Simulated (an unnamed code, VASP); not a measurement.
Hf3ZrS8: VASP beside the unnamed code

```
CELL_PARAMETERS angstrom
6.33963 -3.66019 -0.00006
6.33963 3.66019 -0.00006
-6.33958 0.00000 6.82058
ATOMIC_POSITIONS crystal
Zr 0.00000 0.00000 0.00000
Hf 0.50000 0.50000 0.00000
Hf 0.50000 0.00000 0.00000
Hf 0.00000 0.50000 0.00000
S 0.56074 0.56074 0.78815
S 0.06164 0.06164 0.78772
S 0.06164 0.55828 0.78771
S 0.55828 0.06164 0.78771
S 0.93836 0.44172 0.21229
S 0.44172 0.93836 0.21229
S 0.43926 0.43926 0.21185
S 0.93836 0.93836 0.21228
```

Alike in both runs: functional PBE; k mesh 6 × 6 × 6; occupations gaussian, width 0.02 eV; no spin polarisation.

The unnamed code relaxed the structure, and its values are those at the end. VASP's run is a single point on that final structure, the one shown.

|  | VASP | unnamed code |
| --- | --- | --- |
| version | VASP 6.6.1 | unnamed code |
| potentials or method | VASP PAW PBE potentials, release 64 (Zr_sv, Hf_pv, S) | scalar-relativistic, plane waves, PAW |
| plane-wave cutoff (eV) | 500 | 420 |
| valence electrons in the cell | 90 | 138 |

The unnamed code gave:

```
gap on the k mesh at the Fermi level (eV) : 1.18
least direct gap on the mesh (eV)         : 1.18
pressure (GPa)                            : 0.0
rms of the force components (eV/Å)        : 0.001
```

Task: What did VASP give for the same quantities?

Result: gap on the k mesh at the Fermi level (eV): 1.19; least direct gap on the mesh (eV): 1.19; pressure (GPa): -0.4; rms of the force components (eV/Å): 0.028.

VASP's potentials hold 90 valence electrons a cell and the unnamed code's 138, so a difference there can come from the potentials and not from the codes.

Spin-orbit coupling is off throughout.

How long it took:

|  | VASP | unnamed code |
| --- | --- | --- |
| wall time | not given | 9.2 min |
| run on | 4 cores (one MPI rank each) | 4 threads |
| processor | virtual AMD Turin | AMD EPYC (Zen 3) |
| launch command | `mpirun -np 4 vasp_std > vasp.out` | `dft run input.yaml --threads 4 --pin off --max-ram 8192MiB --backend cpu --events-out ev --progress --plain --runs-dir out` |

Each time is that of a single run on a host shared with other jobs, which can slow it. The unnamed code's time covers its whole relaxation, of 7 steps. The unnamed code was a development build. These times show the scale of the cost.
